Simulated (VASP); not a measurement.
# As in VASP: single point with HSE06

Aim: the single point of As with HSE06.

Everything below comes from runs of VASP 6.6.1. Logs are shortened: lines on timing, memory, paths and dates and some standing lists are left out, and cuts for length are marked.

## 1. The cell of the first run

The cell holds a sheet with vacuum, 2 atoms: a = 3.560 Å, b = 3.560 Å, c = 17.372 Å, α = 90.00°, β = 90.00°, γ = 120.00°.

## 2. Single point, HSE06

POSCAR

```
As
1.0
    3.5595565903      0.0000000000      0.0000000000
   -1.7797782951      3.0826664334      0.0000000000
    0.0000000000      0.0000000000     17.3716714797
As
2
Direct
    0.3333333333      0.6666666667      0.4605198762
    0.6666666667      0.3333333333      0.5394801238
```

INCAR.step1

```
PREC = Accurate ; ENCUT = 400
EDIFF = 1E-5 ; ISMEAR = 0
SIGMA = 0.03 ; LREAL = F
LASPH = T ; NELM = 120
ALGO = Normal ; ISIF = 2
LWAVE = T ; LCHARG = F
LDIPOL = T ; IDIPOL = 3
DIPOL = 0.5 0.5 0.500 ; GGA = PE
NBANDS = 12 ; GGA_COMPAT = F
NELMDL = -8
```

INCAR.step2

```
PREC = Accurate ; ENCUT = 400
EDIFF = 1E-6 ; ISMEAR = 0
SIGMA = 0.03 ; LREAL = F
LASPH = T ; NELM = 120
ALGO = Normal ; ISIF = 2
LWAVE = F ; LCHARG = F
LDIPOL = T ; IDIPOL = 3
DIPOL = 0.5 0.5 0.500 ; GGA = PE
LHFCALC = T ; HFSCREEN = 0.2079
PRECFOCK = Normal ; ISTART = 1
NBANDS = 12 ; GGA_COMPAT = F
```

KPOINTS

```
regular mesh
0
Gamma
  6 6 1
```

Potentials or basis: VASP PAW PBE potentials, release 64 (As).

On the command line:

```console
$ cat potpaw_PBE.64/As/POTCAR > POTCAR
$ cp INCAR.step1 INCAR
$ mpirun -np 1 vasp_std > vasp.out
$ cp INCAR.step2 INCAR
$ mpirun -np 1 vasp_std > vasp.out
```

OUTCAR:

```text
PREC = Accurate
   ENCUT = 400
   EDIFF = 1E-6
   ISMEAR = 0
   LREAL = F
   LASPH = T
   NELM = 120
   ISIF = 2
   GGA = PE
   LHFCALC = T
   HFSCREEN = 0.2079
   PRECFOCK = Normal
   ISTART = 1

 ion  position               nearest neighbor table
   1  0.333  0.667  0.461-   2 2.47   2 2.47   2 2.47
   2  0.667  0.333  0.539-   1 2.47   1 2.47   1 2.47

  LATTYP: Found a hexagonal cell.
 ALAT       =     3.5595565903
 C/A-ratio  =     4.8802908562

  Lattice vectors:

 A1 = (   3.5595565903,   0.0000000000,   0.0000000000)
 A2 = (  -1.7797782951,   3.0826664334,   0.0000000000)
 A3 = (   0.0000000000,   0.0000000000,  17.3716714797)

Analysis of symmetry for initial positions (statically):
=====================================================================
 Subroutine PRICEL returns:
 Original cell was already a primitive cell.

 Routine SETGRP: Setting up the symmetry group for a
 hexagonal supercell.

 Subroutine GETGRP returns: Found 12 space group operations
 (whereof 12 operations were pure point group operations)
 out of a pool of 24 trial point group operations.

The static configuration has the point symmetry D_3d.

Analysis of symmetry for dynamics (positions and initial velocities):
=====================================================================
 Subroutine PRICEL returns:
 Original cell was already a primitive cell.

 Routine SETGRP: Setting up the symmetry group for a
 hexagonal supercell.

 Subroutine GETGRP returns: Found 12 space group operations
 (whereof 12 operations were pure point group operations)
 out of a pool of 24 trial point group operations.

The dynamic configuration has the point symmetry D_3d.

 Subroutine INISYM returns: Found 12 space group operations
 (whereof 12 operations are pure point group operations),
 and found     1 'primitive' translations

----------------------------------------------------------------------------------------

                                     Primitive cell

  volume of cell :     190.6181

  direct lattice vectors                    reciprocal lattice vectors
     3.559556590  0.000000000  0.000000000     0.280933868  0.162197244  0.000000000
    -1.779778295  3.082666433  0.000000000     0.000000000  0.324394488  0.000000000
     0.000000000  0.000000000 17.371671480     0.000000000  0.000000000  0.057564985

  length of vectors
     3.559556590  3.559556590 17.371671480     0.324394488  0.324394488  0.057564985

  position of ions in fractional coordinates (direct lattice)
     0.333333333  0.666666667  0.460519876
     0.666666667  0.333333333  0.539480124

  ion indices of the primitive-cell ions
[... 83 lines left out ...]
   LHFCALC =     T    Hartree Fock is set to
   PRECFOCK=normal    Normal, Fast or Accurate (Low or Medium for compatibility)
   ENCUT4O =  -1.0   cutoff for four orbital integrals eV
   NKREDX  =     1    reduce k-point grid by
   NKREDY  =     1    reduce k-point grid by
   NKREDZ  =     1    reduce k-point grid by
   AEXX    =    0.2500 exact exchange contribution
   HFSCREEN=    0.2079 screening length (either q_TF or 0.3 A-1)
   HFSCREENC=   0.2079 screening length for correlation (either q_TF or 0.3 A-1)
   ENCUTFOCK=  -1.0 apply spherical cutoff to Coloumb kernel
   IVDW    =     0    specifies the selected vdW correction
   LEPSILON=     F    determine dielectric tensor
   LRPA    =     F    only Hartree local field effects (RPA)
 non-spin polarized calculation
 Gauss-broadening in eV      SIGMA  =   0.03
  energy-cutoff  :      400.00
  volume of cell :      190.62
 maximum number of plane-waves:      3476
 NGX is ok and might be reduce to    24

 number of electron      10.0000000 magnetization

 dipolmoment           0.000000      0.000000     -0.000000 electrons x Angstroem

 Free energy of the ion-electron system (eV)
  ---------------------------------------------------
  ext. energy  EPLUGINS =         0.00000000
  ---------------------------------------------------
  free energy    TOTEN  =       -11.21942653 eV

  energy without entropy =      -11.21942653  energy(sigma->0) =      -11.21942653

 E-fermi :  -3.4505     XC(G=0):  -2.4977

 val. band max:       -3.6193084592   @ k =   0.0000   0.0000   0.0000
 cond. band min:      -1.3454703523   @ k =   0.3333   0.0000   0.0000
 fundamental gap:      2.2738381069
 Fermi energy:        -3.4504857803

 k-point     1 :       0.0000    0.0000    0.0000
  band No.  band energies     occupation
      1     -18.7637      2.00000
      2     -11.4526      2.00000
      3      -4.2222      2.00000
      4      -3.6193      2.00000
      5      -3.6193      2.00000
      6      -0.7135      0.00000
      7       0.7941      0.00000
      8       0.7941      0.00000
      9       1.9177      0.00000
     10       2.0776      0.00000
     11       3.1508      0.00000
     12       3.9894      0.00000
[... 76 lines left out ...]
 k-point     7 :       0.3333    0.3333    0.0000
  band No.  band energies     occupation
      1     -14.6308      2.00000
      2     -14.6308      2.00000
      3      -8.5997      2.00000
      4      -5.8195      2.00000
      5      -5.8195      2.00000
      6      -0.9390      0.00000
      7       1.9943      0.00000
      8       1.9943      0.00000
      9       5.2883      0.00000
     10       6.3508      0.00000
     11       6.3508      0.00000
     12       7.0978      0.00000

------------------------ aborting loop because EDIFF is reached ----------------------------------------

 vacuum level on the upper side and lower side of the slab       (xc-potential included)        -0.000        -0.000

  FORCE on cell =-STRESS in cart. coord.  units (eV):
  Direction    XX          YY          ZZ          XY          YZ          ZX
  --------------------------------------------------------------------------------------
  -------------------------------------------------------------------------------------
  Total        0.0469197      0.0469197     -0.1190934      0.0000000      0.0000000      0.0000000
  in kB        0.3943682      0.3943682     -1.0010003      0.0000000      0.0000000      0.0000000
  external PRESSURE =      -0.0707546 kB  Pullay stress =       0.0000000 kB

 VOLUME and BASIS-vectors are now :
 -----------------------------------------------------------------------------
  energy-cutoff  :      400.00
  volume of cell :      190.62
      direct lattice vectors                 reciprocal lattice vectors
     3.559556590  0.000000000  0.000000000     0.280933868  0.162197244  0.000000000
    -1.779778295  3.082666433  0.000000000     0.000000000  0.324394488  0.000000000
     0.000000000  0.000000000 17.371671480     0.000000000  0.000000000  0.057564985

 POSITION                                       TOTAL-FORCE (eV/Angst)
 -----------------------------------------------------------------------------------
     -0.00000      2.05511      8.00000         0.000000      0.000000      0.064418
      1.77978      1.02756      9.37167        -0.000000      0.000000     -0.064418
 -----------------------------------------------------------------------------------
    total drift:                                0.000000      0.000000     -0.000000

  FREE ENERGIE OF THE ION-ELECTRON SYSTEM (eV)
  ---------------------------------------------------
  free  energy   TOTEN  =       -11.2194265279 eV

  energy  without entropy=      -11.2194265279  energy(sigma->0) =      -11.21942653

 vacuum level on the upper side and lower side of the slab         2.222         2.222
```

OUTCAR.step1:

```text
PREC = Accurate
   ENCUT = 400
   EDIFF = 1E-5
   ISMEAR = 0
   LREAL = F
   LASPH = T
   NELM = 120
   ISIF = 2
[... 311 lines left out ...]
     -0.00000      2.05511      8.00000        -0.000000     -0.000000     -0.491856
      1.77978      1.02756      9.37167         0.000000      0.000000      0.491856
 -----------------------------------------------------------------------------------
    total drift:                                0.000000      0.000000     -0.000000

  FREE ENERGIE OF THE ION-ELECTRON SYSTEM (eV)
  ---------------------------------------------------
  free  energy   TOTEN  =        -9.2900073524 eV

  energy  without entropy=       -9.2900073524  energy(sigma->0) =       -9.29000735

 vacuum level on the upper side and lower side of the slab         2.238         2.238
```

OSZICAR.step1:

```text
N       E                     dE             d eps       ncg     rms          rms(c)
DAV:   1     0.511901651134E+02    0.51190E+02   -0.26272E+03   168   0.458E+02
DAV:   2    -0.416980277499E+01   -0.55360E+02   -0.52051E+02   268   0.928E+01
DAV:   3    -0.929396885355E+01   -0.51242E+01   -0.51067E+01   228   0.349E+01
DAV:   4    -0.935770336765E+01   -0.63735E-01   -0.63717E-01   216   0.449E+00
DAV:   5    -0.935840800669E+01   -0.70464E-03   -0.70463E-03   220   0.438E-01
DAV:   6    -0.935842646976E+01   -0.18463E-04   -0.18463E-04   244   0.560E-02
DAV:   7    -0.935842652104E+01   -0.51278E-07   -0.51233E-07   196   0.257E-03
DAV:   8    -0.935842652192E+01   -0.87630E-09   -0.94369E-09   132   0.461E-04    0.346E+00
DAV:   9    -0.931405117383E+01    0.44375E-01   -0.21569E-02   200   0.709E-01    0.207E+00
DAV:  10    -0.929001795265E+01    0.24033E-01   -0.45055E-02   196   0.104E+00    0.125E-01
DAV:  11    -0.929011383539E+01   -0.95883E-04   -0.14580E-03   212   0.186E-01    0.394E-02
DAV:  12    -0.929000790421E+01    0.10593E-03   -0.17953E-04   228   0.701E-02    0.226E-02
DAV:  13    -0.929000735241E+01    0.55180E-06   -0.66656E-05   216   0.315E-02
   1 F= -.92900074E+01 E0= -.92900074E+01  d E =-.934214E-21
```

Run time: 4.6 min. Hardware: 1 thread of Intel Xeon (Emerald Rapids), shared host; peak memory 0.34 GiB.

What came out:

- Free energy: -11.2194 eV
- Largest force: 0.064 eV/Å
- Band gap on the k mesh: 2.27 eV (least direct gap 2.91 eV)

Forces in eV/Å, atoms in the order of the input:
```
As   0.000  0.000  0.064
As   0.000  0.000 -0.064
```

Levels at points of the mesh, in eV from the valence-band top:
| k point | band 1 | band 2 | band 3 | band 4 | band 5 | band 6 | band 7 | band 8 | band 9 | band 10 |
| --- | --- | --- | --- | --- | --- | --- | --- | --- | --- | --- |
| (0.00, 0.00, 0.00) | -15.14 | -7.83 | -0.60 | 0.00 | 0.00 | 2.91 | 4.41 | 4.41 | 5.54 | 5.70 |
| (0.50, 0.00, 0.00) | -12.31 | -10.09 | -3.78 | -2.15 | -1.71 | 2.64 | 3.92 | 5.60 | 7.05 | 9.13 |

Caveat: the PAW data sets were made with another functional, which shifts forces and pressure a little.
